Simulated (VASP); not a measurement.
# Cs (Fm-3m) in VASP: relaxation of cell and atoms with r2SCAN

Aim: the relaxation of cell and atoms of Cs with r2SCAN.

Everything below comes from runs of VASP 6.6.1. Logs are shortened: lines on timing, memory, paths and dates and some standing lists are left out, and cuts for length are marked.

## (1) The cell of the first run

Symmetry: Fm-3m, No. 225, cubic system. The conventional cell has a = 7.919 Å, b = 7.919 Å, c = 7.919 Å, α = 90.00°, β = 90.00°, γ = 90.00°.

## (2) Relaxation of cell and atoms, r2SCAN

Input file POSCAR:

```
Cs
1.0
    0.0000000000      3.9597262749      3.9597262749
    3.9597262749      0.0000000000      3.9597262749
    3.9597262749      3.9597262749      0.0000000000
Cs
1
Direct
    0.0000000000      0.0000000000      0.0000000000
```

Input file INCAR.step1:

```
PREC     = Accurate       # precision mode
ENCUT    = 600            # plane-wave cutoff, eV
ISMEAR   = 0              # smearing method
SIGMA    = 0.1            # smearing width, eV
LREAL    = F              # projectors in reciprocal space
LASPH    = T              # aspherical terms in the spheres
NELM     = 100            # most SCF steps
GGA      = PE             # functional
ALGO     = Normal         # electronic algorithm
EDIFF    = 1E-4           # SCF threshold, eV
LWAVE    = T              # write WAVECAR
LCHARG   = F              # write CHGCAR
```

Input file INCAR.step2:

```
PREC     = Accurate       # precision mode
ENCUT    = 600            # plane-wave cutoff, eV
EDIFF    = 1E-6           # SCF threshold, eV
ISMEAR   = 0              # smearing method
SIGMA    = 0.1            # smearing width, eV
LREAL    = F              # projectors in reciprocal space
LASPH    = T              # aspherical terms in the spheres
NELM     = 100            # most SCF steps
ALGO     = Normal         # electronic algorithm
ISIF     = 3              # what is computed and relaxed
LWAVE    = F              # write WAVECAR
LCHARG   = F              # write CHGCAR
METAGGA  = R2SCAN         # meta-GGA
LMIXTAU  = T            
IBRION   = 2              # ionic algorithm
NSW      = 80             # ionic steps
EDIFFG   = -0.01          # ionic threshold
ISTART   = 1
```

Input file KPOINTS:

```
Automatic mesh
0
Gamma
  10 10 10
```

Potentials or basis: VASP PAW PBE potentials, release 64 (Cs_sv).

Run with:

```bash
> cat potpaw_PBE.64/Cs_sv/POTCAR > POTCAR
> cp INCAR.step1 INCAR
> mpirun -np 1 vasp_std > vasp.out
> cp INCAR.step2 INCAR
> mpirun -np 1 vasp_std > vasp.out
```

OUTCAR:

```text
PREC = Accurate
   ENCUT = 600
   EDIFF = 1E-6
   ISMEAR = 0
   LREAL = F
   LASPH = T
   NELM = 100
   ISIF = 3
   METAGGA = R2SCAN
   IBRION = 2
   NSW = 80
   EDIFFG = -0.01
   ISTART = 1

 ion  position               nearest neighbor table
   1  0.000  0.000  0.000-

  LATTYP: Found a face centered cubic cell.
 ALAT       =     7.9194525498

  Lattice vectors:

 A1 = (   0.0000000000,   3.9597262749,   3.9597262749)
 A2 = (   3.9597262749,   0.0000000000,   3.9597262749)
 A3 = (   3.9597262749,   3.9597262749,   0.0000000000)

Analysis of symmetry for initial positions (statically):
=====================================================================
 Subroutine PRICEL returns:
 Original cell was already a primitive cell.

 Routine SETGRP: Setting up the symmetry group for a
 face centered cubic supercell.

 Subroutine GETGRP returns: Found 48 space group operations
 (whereof 48 operations were pure point group operations)
 out of a pool of 48 trial point group operations.

The static configuration has the point symmetry O_h .

Analysis of symmetry for dynamics (positions and initial velocities):
=====================================================================
 Subroutine PRICEL returns:
 Original cell was already a primitive cell.

 Routine SETGRP: Setting up the symmetry group for a
 face centered cubic supercell.

 Subroutine GETGRP returns: Found 48 space group operations
 (whereof 48 operations were pure point group operations)
 out of a pool of 48 trial point group operations.

The dynamic configuration has the point symmetry O_h .

 Subroutine INISYM returns: Found 48 space group operations
 (whereof 48 operations are pure point group operations),
 and found     1 'primitive' translations

----------------------------------------------------------------------------------------

                                     Primitive cell

  volume of cell :     124.1725

  direct lattice vectors                    reciprocal lattice vectors
     0.000000000  3.959726275  3.959726275    -0.126271354  0.126271354  0.126271354
     3.959726275  0.000000000  3.959726275     0.126271354 -0.126271354  0.126271354
     3.959726275  3.959726275  0.000000000     0.126271354  0.126271354 -0.126271354

  length of vectors
     5.599898601  5.599898601  5.599898601     0.218708401  0.218708401  0.218708401

  position of ions in fractional coordinates (direct lattice)
     0.000000000  0.000000000  0.000000000

  ion indices of the primitive-cell ions
   primitive index   ion index
                 1           1

----------------------------------------------------------------------------------------

 KPOINTS: Automatic mesh

Automatic generation of k-mesh.
 Grid dimensions read from file:
 generate k-points for:   10   10   10

 Generating k-lattice:

  Cartesian coordinates                     Fractional coordinates (reciprocal lattice)
    -0.012627135  0.012627135  0.012627135     0.100000000  0.000000000  0.000000000
     0.012627135 -0.012627135  0.012627135     0.000000000  0.100000000  0.000000000
     0.012627135  0.012627135 -0.012627135     0.000000000  0.000000000  0.100000000

  Length of vectors
     0.021870840  0.021870840  0.021870840

  Shift w.r.t. Gamma in fractional coordinates (k-lattice)
     0.000000000  0.000000000  0.000000000

 Subroutine IBZKPT returns following result:
 ===========================================

 Found     47 irreducible k-points:

 Following reciprocal coordinates:
            Coordinates               Weight
  0.000000  0.000000  0.000000      1.000000
  0.100000  0.000000  0.000000      8.000000
  0.200000  0.000000  0.000000      8.000000
  0.300000  0.000000  0.000000      8.000000
  0.400000  0.000000  0.000000      8.000000
  0.500000  0.000000  0.000000      4.000000
[... 16 lines left out ...]
  0.300000  0.300000  0.000000      6.000000
  0.400000  0.300000  0.000000     24.000000
 [... further k-points ...]
   k-points           NKPTS =     47   k-points in BZ     NKDIM =     47   number of bands    NBANDS=      8
   number of dos      NEDOS =    301   number of ions     NIONS =      1
   total plane-waves  NPLWV = 110592
   dimension x,y,z NGX =    48 NGY =   48 NGZ =   48
   dimension x,y,z NGXF=    96 NGYF=   96 NGZF=   96
   ions per type =               1
   NGX,Y,Z   is equivalent  to a cutoff of  14.25, 14.25, 14.25 a.u.
   NGXF,Y,Z  is equivalent  to a cutoff of  28.50, 28.50, 28.50 a.u.
 SYSTEM =  unknown system
   PREC   = accura    normal or accurate (medium, high low for compatibility)
   ISTART =      1    job   : 0-new  1-cont  2-samecut
   ICHARG =      0    charge: 1-file 2-atom 10-const
   ISPIN  =      1    spin polarized calculation?
   LNONCOLLINEAR =      F non collinear calculations
   LSORBIT =      F    spin-orbit coupling
   LASPH  =      T    aspherical Exc in radial PAW
   ENCUT  =  600.0 eV  44.10 Ry    6.64 a.u.  11.18 11.18 11.18*2*pi/ulx,y,z
   NELM   =    100;   NELMIN=  2; NELMDL=  0     # of ELM steps
   EDIFF  = 0.1E-05   stopping-criterion for ELM
   LREAL  =      F    real-space projection
   EDIFFG = -.1E-01   stopping-criterion for IOM
   NSW    =     80    number of steps for IOM
   IBRION =      2    ionic relax: 0-MD 1-quasi-New 2-CG
   NFREE  =      1    steps in history (QN), initial steepest desc. (CG)
   ISIF   =      3    stress and relaxation
   ISYM   =      2    0-nonsym 1-usesym 2-fastsym
   POTIM  = 0.5000    time-step for ionic-motion
   TEBEG  =    0.0;   TEEND  =   0.0 temperature during run
   PSTRESS=    0.0 pullay stress
   NELECT =       9.0000    total number of electrons
   NUPDOWN=      -1.0000    fix difference up-down
   EMIN   =  10.00;   EMAX   =-10.00  energy-range for DOS
   EFERMI =   0.00;   METHOD = LEGACY
   ISMEAR =     0;   SIGMA  =   0.10  broadening in eV -4-tet -1-fermi 0-gaus
   EFERMI_NEDOS =   21; number of points for ismear=-14 and -15
   IALGO  =     38    algorithm
   IMIX   =      4    mixing-type and parameters
     AMIX     =   0.40;   BMIX     =  1.00
     AMIX_MAG =   1.60;   BMIX_MAG =  1.00
  volume/ion in A,a.u.               =     124.17       837.96
  Fermi-wavevector in a.u.,A,eV,Ry     =   0.682570  1.289870  6.338978  0.465902
  Thomas-Fermi vector in A             =   1.761682
   LORBIT       =      0    0 simple, 1 ext, 2 COOP (PROOUT), +10 PAW based schemes
   METAGGA = R2SCAN    functional components
   LHFCALC =     F    Hartree Fock is set to
   AEXX    =    0.0000 exact exchange contribution
   IVDW    =     0    specifies the selected vdW correction
   LEPSILON=     F    determine dielectric tensor
   LRPA    =     F    only Hartree local field effects (RPA)
 conjugate gradient relaxation of ions
 non-spin polarized calculation
 Gauss-broadening in eV      SIGMA  =   0.10
  energy-cutoff  :      600.00
  volume of cell :      124.17
 maximum number of plane-waves:      4184
 NGX is ok and might be reduce to    48
   NGX = 23   NGY = 23   NGZ = 23

 number of electron       9.0000001 magnetization

 Free energy of the ion-electron system (eV)
  ---------------------------------------------------
  ext. energy  EPLUGINS =         0.00000000
  ---------------------------------------------------
  free energy    TOTEN  =       -25.01885120 eV

  energy without entropy =      -25.01232137  energy(sigma->0) =      -25.01558628

 E-fermi :   0.3433     XC(G=0):  -5.4439

 val. band max:        0.3379907225   @ k =   0.5000   0.3000   0.1000
 cond. band min:       0.3712648191   @ k =   0.4000   0.4000   0.0000
 fundamental gap:      0.0332740967
 Fermi energy:         0.3433459175

 k-point     1 :       0.0000    0.0000    0.0000
  band No.  band energies     occupation
      1     -24.4779      2.00000
      2     -10.8546      2.00000
      3     -10.8546      2.00000
      4     -10.8546      2.00000
      5      -1.3552      2.00000
      6       3.0651      0.00000
      7       3.0651      0.00000
      8       3.0651      0.00000

 k-point     2 :       0.1000    0.0000    0.0000
  band No.  band energies     occupation
      1     -24.4775      2.00000
      2     -10.8651      2.00000
      3     -10.8560      2.00000
      4     -10.8560      2.00000
      5      -1.2525      2.00000
      6       2.8320      0.00000
      7       3.1108      0.00000
      8       3.1108      0.00000

 k-point     3 :       0.2000    0.0000    0.0000
  band No.  band energies     occupation
      1     -24.4763      2.00000
      2     -10.8925      2.00000
      3     -10.8595      2.00000
      4     -10.8595      2.00000
      5      -0.9564      2.00000
      6       2.3597      0.00000
      7       3.1641      0.00000
      8       3.1641      0.00000

 k-point     4 :       0.3000    0.0000    0.0000
  band No.  band energies     occupation
      1     -24.4748      2.00000
      2     -10.9257      2.00000
      3     -10.8640      2.00000
      4     -10.8640      2.00000
      5      -0.5034      2.00000
      6       1.8478      0.00000
      7       3.0758      0.00000
      8       3.0758      0.00000

 k-point     5 :       0.4000    0.0000    0.0000
  band No.  band energies     occupation
      1     -24.4737      2.00000
      2     -10.9522      2.00000
      3     -10.8675      2.00000
      4     -10.8675      2.00000
      5       0.0380      1.99998
      6       1.3338      0.00000
      7       2.9497      0.00000
      8       2.9497      0.00000

 k-point     6 :       0.5000    0.0000    0.0000
  band No.  band energies     occupation
      1     -24.4732      2.00000
      2     -10.9622      2.00000
      3     -10.8689      2.00000
      4     -10.8689      2.00000
      5       0.4324      0.20791
      6       0.9637      0.00000
      7       2.8989      0.00000
      8       2.8989      0.00000

 k-point     7 :       0.1000    0.1000    0.0000
  band No.  band energies     occupation
      1     -24.4773      2.00000
      2     -10.8649      2.00000
      3     -10.8583      2.00000
      4     -10.8583      2.00000
      5      -1.2186      2.00000
      6       2.7947      0.00000
      7       3.1191      0.00000
      8       3.1191      0.00000
[... 133 lines left out ...]
 k-point    20 :      -0.4000    0.2000    0.0000
  band No.  band energies     occupation
      1     -24.4726      2.00000
      2     -10.9478      2.00000
      3     -10.8956      2.00000
      4     -10.8742      2.00000
      5       0.6926      0.00000
      6       1.1126      0.00000
      7       2.2009      0.00000
      8       3.1752      0.00000

 k-point    21 :      -0.3000    0.2000    0.0000
  band No.  band energies     occupation
      1     -24.4732      2.00000
      2     -10.9366      2.00000
      3     -10.8944      2.00000
      4     -10.8690      2.00000
      5       0.1572      1.99153
      6       1.6219      0.00000
      7       2.2002      0.00000
      8       3.2278      0.00000

 k-point    22 :      -0.2000    0.2000    0.0000
  band No.  band energies     occupation
      1     -24.4743      2.00000
      2     -10.9204      2.00000
      3     -10.8842      2.00000
      4     -10.8635      2.00000
      5      -0.3485      2.00000
      6       1.9709      0.00000
      7       2.4655      0.00000
      8       3.3607      0.00000

 k-point    23 :       0.3000    0.3000    0.0000
  band No.  band energies     occupation
      1     -24.4738      2.00000
      2     -10.9223      2.00000
      3     -10.8799      2.00000
      4     -10.8799      2.00000
      5      -0.2491      2.00000
      6       1.8995      0.00000
      7       2.3812      0.00000
      8       3.6086      0.00000

 k-point    24 :       0.4000    0.3000    0.0000
  band No.  band energies     occupation
      1     -24.4729      2.00000
      2     -10.9364      2.00000
      3     -10.8876      2.00000
      4     -10.8842      2.00000
      5       0.1268      1.99780
      6       1.7227      0.00000
      7       2.0873      0.00000
      8       3.6921      0.00000

 [... further k-points ...]
[... 5 lines left out ...]
  --------------------------------------------------------------------------------------
  -------------------------------------------------------------------------------------
  Total        0.0021557      0.0021557      0.0021557      0.0000000      0.0000000      0.0000000
  in kB        0.0278153      0.0278153      0.0278153      0.0000000      0.0000000      0.0000000
  external PRESSURE =       0.0278153 kB  Pullay stress =       0.0000000 kB

 VOLUME and BASIS-vectors are now :
 -----------------------------------------------------------------------------
  energy-cutoff  :      600.00
  volume of cell :      124.17
      direct lattice vectors                 reciprocal lattice vectors
     0.000000000  3.959726275  3.959726275    -0.126271354  0.126271354  0.126271354
     3.959726275  0.000000000  3.959726275     0.126271354 -0.126271354  0.126271354
     3.959726275  3.959726275  0.000000000     0.126271354  0.126271354 -0.126271354

 POSITION                                       TOTAL-FORCE (eV/Angst)
 -----------------------------------------------------------------------------------
      0.00000      0.00000      0.00000         0.000000      0.000000      0.000000
 -----------------------------------------------------------------------------------
    total drift:                               -0.000000      0.000000      0.000000

  FREE ENERGIE OF THE ION-ELECTRON SYSTEM (eV)
  ---------------------------------------------------
  free  energy   TOTEN  =       -25.0188511984 eV

  energy  without entropy=      -25.0123213700  energy(sigma->0) =      -25.01558628

 reached required accuracy - stopping structural energy minimisation
```

It took 5 min on 1 thread of Intel Xeon 6975P-C, shared host; peak memory 0.38 GiB.

What came out:

```yaml
Free_energy: -25.0189 eV
Pressure_after_relaxing: 0.0 GPa
```

Final structure:
```
Cs
1.0
     0.00000    3.95973    3.95973
     3.95973    0.00000    3.95973
     3.95973    3.95973    0.00000
Cs
1
Direct
  0.00000 0.00000 0.00000
```

Levels at points of the mesh, in eV from the Fermi level:
```tsv
k point	band 1	band 2	band 3	band 4	band 5	band 6	band 7	band 8
(0.00, 0.00, 0.00)	-24.82	-11.20	-11.20	-11.20	-1.70	2.72	2.72	2.72
(0.50, 0.00, 0.00)	-24.82	-11.31	-11.21	-11.21	0.09	0.62	2.56	2.56
(0.50, 0.50, 0.00)	-24.82	-11.30	-11.24	-11.24	0.35	1.20	1.35	4.13
```

Caveat: the relaxation stopped at its first step, so nothing moved; the PAW data sets were made with another functional, which shifts forces and pressure a little; spin-orbit coupling is left out, which moves the levels of the heavy elements.
